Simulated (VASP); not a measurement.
# GaN (P2_1) in VASP: a series of runs

Runs on GaN. Level: r2SCAN. Tasks: single point.

All numbers are computed with VASP 6.6.1; they aren't measurements. Logs are shortened: lines on timing, memory, paths and dates and some standing lists are left out, and cuts for length are marked.

## 1. The cell of the first run

The structure is monoclinic, space group P2_1 (No. 4). Conventional cell: a = 3.180 Å, b = 5.166 Å, c = 3.180 Å, α = 90.00°, β = 120.00°, γ = 90.00°. Within 2.6 Å of Ga (site symmetry 1) lie 4 N at 1.93 to 1.96 Å. N (site symmetry 1) has 4 Ga at 1.93 to 1.96 Å within 2.6 Å.

## 2. Single point, r2SCAN (mode 4 (140.5 1/cm) frozen in, largest displacement +0.090 Å)

File POSCAR:

```
GaN
1.0
    3.1799996605      0.0000000000      0.0000000000
   -1.5899998303      2.7539604900      0.0000000000
    0.0000000000      0.0000000000      5.1660000000
Ga N
2 2
Direct
    0.3017666770      0.6435582704      0.0000000000
    0.6982333230      0.3564417296      0.5000000000
    0.3588724204      0.6853625760      0.3750000000
    0.6411275796      0.3146374240      0.8750000000
```

File INCAR.step1:

```
  ALGO = Normal
  EDIFF = 1E-4
  ENCUT = 520
  GGA = PE
  ISMEAR = 0
  LASPH = True
  LCHARG = False
  LREAL = False
  LWAVE = True
  NBANDS = 26
  NELM = 60
  PREC = Accurate
  SIGMA = 0.05
```

File INCAR.step2:

```
  ALGO = Normal
  EDIFF = 1E-7
  ENCUT = 520
  ISIF = 2
  ISMEAR = 0
  ISTART = 1
  LASPH = True
  LCHARG = False
  LMIXTAU = True
  LREAL = False
  LWAVE = False
  METAGGA = R2SCAN
  NBANDS = 26
  NELM = 60
  PREC = Accurate
  SIGMA = 0.05
```

File KPOINTS:

```
k-points
0
Gamma
  12 12 6
```

Potentials or basis: VASP PAW PBE potentials, release 64 (Ga_d, N).

Launch:

```bash
$ cat potpaw_PBE.64/Ga_d/POTCAR potpaw_PBE.64/N/POTCAR > POTCAR
$ cp INCAR.step1 INCAR
$ mpirun -np 1 vasp_std > vasp.out
$ cp INCAR.step2 INCAR
$ mpirun -np 1 vasp_std > vasp.out
```

OUTCAR:

```text
EDIFF = 1E-7
   ENCUT = 520
   ISIF = 2
   ISMEAR = 0
   ISTART = 1
   LASPH = True
   LREAL = False
   METAGGA = R2SCAN
   NELM = 60
   PREC = Accurate

 ion  position               nearest neighbor table
   1  0.302  0.644  0.000-   4 1.93   3 1.94   4 1.95   4 1.96
   2  0.698  0.356  0.500-   3 1.93   4 1.94   3 1.95   3 1.96
   3  0.359  0.685  0.375-   2 1.93   1 1.94   2 1.95   2 1.96
   4  0.641  0.315  0.875-   1 1.93   2 1.94   1 1.95   1 1.96

  LATTYP: Found a hexagonal cell.
 ALAT       =     3.1799996605
 C/A-ratio  =     1.6245284753

  Lattice vectors:

 A1 = (   3.1799996605,   0.0000000000,   0.0000000000)
 A2 = (  -1.5899998303,   2.7539604900,   0.0000000000)
 A3 = (   0.0000000000,   0.0000000000,   5.1660000000)

Analysis of symmetry for initial positions (statically):
=====================================================================
 Subroutine PRICEL returns:
 Original cell was already a primitive cell.

 Routine SETGRP: Setting up the symmetry group for a
 hexagonal supercell.

 Subroutine GETGRP returns: Found  2 space group operations
 (whereof  1 operations were pure point group operations)
 out of a pool of 24 trial point group operations.

The static configuration has the point symmetry C_1 .
 The point group associated with its full space group is C_2 .

Analysis of symmetry for dynamics (positions and initial velocities):
=====================================================================
 Subroutine PRICEL returns:
 Original cell was already a primitive cell.

 Routine SETGRP: Setting up the symmetry group for a
 hexagonal supercell.

 Subroutine GETGRP returns: Found  2 space group operations
 (whereof  1 operations were pure point group operations)
 out of a pool of 24 trial point group operations.

The dynamic configuration has the point symmetry C_1 .
 The point group associated with its full space group is C_2 .

 Subroutine INISYM returns: Found  2 space group operations
 (whereof  1 operations are pure point group operations),
 and found     1 'primitive' translations

----------------------------------------------------------------------------------------

                                     Primitive cell

  volume of cell :      45.2417

  direct lattice vectors                    reciprocal lattice vectors
     3.179999661  0.000000000  0.000000000     0.314465442  0.181556708  0.000000000
    -1.589999830  2.753960490  0.000000000     0.000000000  0.363113416  0.000000000
     0.000000000  0.000000000  5.166000000     0.000000000  0.000000000  0.193573364

  length of vectors
     3.179999661  3.179999661  5.166000000     0.363113416  0.363113416  0.193573364

  position of ions in fractional coordinates (direct lattice)
     0.301766677  0.643558270  0.000000000
     0.698233323  0.356441730  0.500000000
     0.358872420  0.685362576  0.375000000
     0.641127580  0.314637424  0.875000000

  ion indices of the primitive-cell ions
   primitive index   ion index
                 1           1
                 2           2
                 3           3
                 4           4

----------------------------------------------------------------------------------------

 KPOINTS: k-points

Automatic generation of k-mesh.
 Grid dimensions read from file:
 generate k-points for:   12   12    6

 Generating k-lattice:

  Cartesian coordinates                     Fractional coordinates (reciprocal lattice)
     0.026205454  0.015129726  0.000000000     0.083333333  0.000000000  0.000000000
     0.000000000  0.030259451  0.000000000     0.000000000  0.083333333  0.000000000
     0.000000000  0.000000000  0.032262227     0.000000000  0.000000000  0.166666667

  Length of vectors
     0.030259451  0.030259451  0.032262227

  Shift w.r.t. Gamma in fractional coordinates (k-lattice)
     0.000000000  0.000000000  0.000000000

 Subroutine IBZKPT returns following result:
 ===========================================

 Found    296 irreducible k-points:

 Following reciprocal coordinates:
            Coordinates               Weight
  0.000000  0.000000  0.000000      1.000000
  0.083333  0.000000  0.000000      2.000000
  0.000000  0.083333  0.000000      2.000000
 -0.083333  0.083333  0.000000      2.000000
  0.166667  0.000000  0.000000      2.000000
  0.000000  0.166667  0.000000      2.000000
[... 16 lines left out ...]
  0.166667  0.083333  0.000000      2.000000
 -0.083333  0.250000  0.000000      2.000000
 [... further k-points ...]
   k-points           NKPTS =    296   k-points in BZ     NKDIM =    296   number of bands    NBANDS=     26
   number of dos      NEDOS =    301   number of ions     NIONS =      4
   total plane-waves  NPLWV =  23040
   dimension x,y,z NGX =    24 NGY =   24 NGZ =   40
   dimension x,y,z NGXF=    48 NGYF=   48 NGZF=   80
   ions per type =               2   2
   NGX,Y,Z   is equivalent  to a cutoff of  12.55, 12.55, 12.87 a.u.
   NGXF,Y,Z  is equivalent  to a cutoff of  25.09, 25.09, 25.74 a.u.
 SYSTEM =  unknown system
   PREC   = accura    normal or accurate (medium, high low for compatibility)
   ISTART =      1    job   : 0-new  1-cont  2-samecut
   ICHARG =      0    charge: 1-file 2-atom 10-const
   ISPIN  =      1    spin polarized calculation?
   LNONCOLLINEAR =      F non collinear calculations
   LSORBIT =      F    spin-orbit coupling
   LASPH  =      T    aspherical Exc in radial PAW
   ENCUT  =  520.0 eV  38.22 Ry    6.18 a.u.   5.91  5.91  9.61*2*pi/ulx,y,z
   NELM   =     60;   NELMIN=  2; NELMDL=  0     # of ELM steps
   EDIFF  = 0.1E-06   stopping-criterion for ELM
   LREAL  =      F    real-space projection
   EDIFFG = 0.1E-05   stopping-criterion for IOM
   NSW    =      0    number of steps for IOM
   IBRION =     -1    ionic relax: 0-MD 1-quasi-New 2-CG
   NFREE  =      0    steps in history (QN), initial steepest desc. (CG)
   ISIF   =      2    stress and relaxation
   ISYM   =      2    0-nonsym 1-usesym 2-fastsym
   POTIM  = 0.5000    time-step for ionic-motion
   TEBEG  =    0.0;   TEEND  =   0.0 temperature during run
   PSTRESS=    0.0 pullay stress
   NELECT =      36.0000    total number of electrons
   NUPDOWN=      -1.0000    fix difference up-down
   EMIN   =  10.00;   EMAX   =-10.00  energy-range for DOS
   EFERMI =   0.00;   METHOD = LEGACY
   ISMEAR =     0;   SIGMA  =   0.05  broadening in eV -4-tet -1-fermi 0-gaus
   EFERMI_NEDOS =   21; number of points for ismear=-14 and -15
   IALGO  =     38    algorithm
   IMIX   =      4    mixing-type and parameters
     AMIX     =   0.40;   BMIX     =  1.00
     AMIX_MAG =   1.60;   BMIX_MAG =  1.00
  volume/ion in A,a.u.               =      11.31        76.33
  Fermi-wavevector in a.u.,A,eV,Ry     =   1.517036  2.866783 31.312431  2.301399
  Thomas-Fermi vector in A             =   2.626346
   LORBIT       =      0    0 simple, 1 ext, 2 COOP (PROOUT), +10 PAW based schemes
   METAGGA = R2SCAN    functional components
   LHFCALC =     F    Hartree Fock is set to
   AEXX    =    0.0000 exact exchange contribution
   IVDW    =     0    specifies the selected vdW correction
   LEPSILON=     F    determine dielectric tensor
   LRPA    =     F    only Hartree local field effects (RPA)
 non-spin polarized calculation
 Gauss-broadening in eV      SIGMA  =   0.05
  energy-cutoff  :      520.00
  volume of cell :       45.24
 maximum number of plane-waves:      1236
   NGX = 11   NGY = 11   NGZ = 19

 number of electron      35.9999999 magnetization

 Free energy of the ion-electron system (eV)
  ---------------------------------------------------
  ext. energy  EPLUGINS =         0.00000000
  ---------------------------------------------------
  free energy    TOTEN  =       -43.77003276 eV

  energy without entropy =      -43.77003276  energy(sigma->0) =      -43.77003276

 E-fermi :   5.5379     XC(G=0): -12.6988

 val. band max:        5.2375911916   @ k =   0.0000   0.0000   0.0000
 cond. band min:       7.5150261909   @ k =   0.0000   0.0000   0.0000
 fundamental gap:      2.2774349993
 Fermi energy:         5.5378535671

 k-point     1 :       0.0000    0.0000    0.0000
  band No.  band energies     occupation
      1     -11.6948      2.00000
      2     -10.6552      2.00000
      3      -8.6938      2.00000
      4      -8.6728      2.00000
      5      -8.6501      2.00000
      6      -8.6013      2.00000
[... 18 lines left out ...]
     25      17.4596      0.00000
     26      17.9499      0.00000

 k-point     2 :       0.0833    0.0000    0.0000
  band No.  band energies     occupation
      1     -11.6242      2.00000
      2     -10.6350      2.00000
      3      -8.6867      2.00000
      4      -8.6518      2.00000
      5      -8.6393      2.00000
      6      -8.5866      2.00000
[... 18 lines left out ...]
     25      17.0982      0.00000
     26      18.0642      0.00000

 k-point     3 :       0.0000    0.0833    0.0000
  band No.  band energies     occupation
      1     -11.6253      2.00000
      2     -10.6357      2.00000
      3      -8.6824      2.00000
      4      -8.6613      2.00000
      5      -8.6317      2.00000
      6      -8.5922      2.00000
[... 18 lines left out ...]
     25      17.5460      0.00000
     26      17.7552      0.00000

 k-point     4 :      -0.0833    0.0833    0.0000
  band No.  band energies     occupation
      1     -11.6251      2.00000
      2     -10.6353      2.00000
      3      -8.6835      2.00000
      4      -8.6593      2.00000
      5      -8.6345      2.00000
      6      -8.5910      2.00000
[... 18 lines left out ...]
     25      17.3830      0.00000
     26      17.8678      0.00000
[... 496 lines left out ...]
      1     -11.4926      2.00000
      2     -10.5996      2.00000
      3      -8.6680      2.00000
      4      -8.6279      2.00000
      5      -8.6022      2.00000
      6      -8.5644      2.00000
[... 18 lines left out ...]
     25      16.9910      0.00000
     26      18.1103      0.00000

 k-point    23 :       0.1667    0.0833    0.0000
  band No.  band energies     occupation
      1     -11.2630      2.00000
      2     -10.5479      2.00000
      3      -8.6350      2.00000
      4      -8.6074      2.00000
      5      -8.5339      2.00000
      6      -8.5275      2.00000
[... 18 lines left out ...]
     25      17.1192      0.00000
     26      18.7024      0.00000

 k-point    24 :      -0.0833    0.2500    0.0000
  band No.  band energies     occupation
      1     -11.2697      2.00000
      2     -10.5505      2.00000
      3      -8.6262      2.00000
      4      -8.6220      2.00000
      5      -8.5519      2.00000
      6      -8.5321      2.00000
[... 18 lines left out ...]
     25      17.2064      0.00000
     26      18.6633      0.00000

 [... further k-points ...]

------------------------ aborting loop because EDIFF is reached ----------------------------------------

  FORCE on cell =-STRESS in cart. coord.  units (eV):
  Direction    XX          YY          ZZ          XY          YZ          ZX
  --------------------------------------------------------------------------------------
  -------------------------------------------------------------------------------------
  Total        0.4018541      0.3402739      0.9142154     -0.0158489      0.0000000      0.0000000
  in kB       14.2311445     12.0503589     32.3757560     -0.5612690      0.0000000      0.0000000
  external PRESSURE =      19.5524198 kB  Pullay stress =       0.0000000 kB

 VOLUME and BASIS-vectors are now :
 -----------------------------------------------------------------------------
  energy-cutoff  :      520.00
  volume of cell :       45.24
      direct lattice vectors                 reciprocal lattice vectors
     3.179999661  0.000000000  0.000000000     0.314465442  0.181556708  0.000000000
    -1.589999830  2.753960490  0.000000000     0.000000000  0.363113416  0.000000000
     0.000000000  0.000000000  5.166000000     0.000000000  0.000000000  0.193573364

 POSITION                                       TOTAL-FORCE (eV/Angst)
 -----------------------------------------------------------------------------------
     -0.06364      1.77233      0.00000         0.354314      0.326869     -0.084355
      1.65364      0.98163      2.58300        -0.354314     -0.326869     -0.084355
      0.05149      1.88746      1.93725        -0.033594     -0.047007      0.084355
      1.53851      0.86650      4.52025         0.033594      0.047007      0.084355
 -----------------------------------------------------------------------------------
    total drift:                                0.000002      0.000004      0.021058

  FREE ENERGIE OF THE ION-ELECTRON SYSTEM (eV)
  ---------------------------------------------------
  free  energy   TOTEN  =       -43.7700327601 eV

  energy  without entropy=      -43.7700327601  energy(sigma->0) =      -43.77003276
```

It took 11 min on 1 thread of Intel Xeon 6975P-C, shared host; peak memory 0.4 GiB.

Results:

* Free energy: -43.7700 eV
* Pressure: 2.0 GPa
* Largest force: 0.489 eV/Å
* Band gap on the k mesh: 2.28 eV, direct

Forces on the atoms (eV/Å):
```
Ga   0.354  0.327 -0.084
Ga  -0.354 -0.327 -0.084
N   -0.034 -0.047  0.084
N    0.034  0.047  0.084
```

Stress tensor (GPa, compression positive):
```
 1.42 -0.06  0.00
-0.06  1.21  0.00
 0.00  0.00  3.24
```

Caveat: the cell differs from its parent crystal (mode 4 (140.5 1/cm) frozen in, largest displacement +0.090 Å); the PAW data sets were made with another functional, which shifts forces and pressure a little.

(Continued in part 2 of 2.)
